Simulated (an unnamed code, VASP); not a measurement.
# Two plane-wave programs on Si

```
Si
1.0
    -2.52126    2.52126    1.38849
     2.52126   -2.52126    1.38849
     2.52126    2.52126   -1.38849
Si
2
Direct
  0.25000 0.75000 0.50000
  0.50000 0.50000 0.00000
```

Change from the starting cell: strain +0.050 along x and y, +0.050 along z, atoms carried along.

Alike in both runs: task single point; functional r2SCAN; k mesh 26 × 26 × 26; occupations gaussian, width 0.15 eV; no spin polarisation.

|  | VASP | unnamed code |
| --- | --- | --- |
| version | VASP 6.6.1 | unnamed code |
| potentials or method | VASP PAW PBE potentials, release 64 (Si) | scalar-relativistic, plane waves, PAW |
| plane-wave cutoff (eV) | 520 | 500 |
| valence electrons in the cell | 8 | 8 |

```tsv
	VASP	unnamed code	unnamed code less VASP
gap on the k mesh at the Fermi level (eV)	none	none	-
pressure (GPa)	-11.8	-11.8	+0.06
traceless stress, the component that is largest in VASP (GPa)	1.36	1.32	-0.037
```

VASP's potentials were made for PBE, not for r2SCAN. A gap of «none» marks a metal or a gap that the smearing closes.

Time and hardware:

|  | VASP | unnamed code |
| --- | --- | --- |
| wall time | not given | 22 s |
| run on | 1 core | 2 threads |
| processor | AMD EPYC 9R45 (Zen 5) | Arm Neoverse V2 |
| launch command | `mpirun -np 1 vasp_std > vasp.out` | `dft run input.yaml --threads 2 --pin off --max-ram 5120MiB --backend cpu --events-out ev --progress --plain --runs-dir out` |

Each time is that of a single run on a shared host, so it is rough. A time includes anything else that the run computed. The unnamed code was a development build.
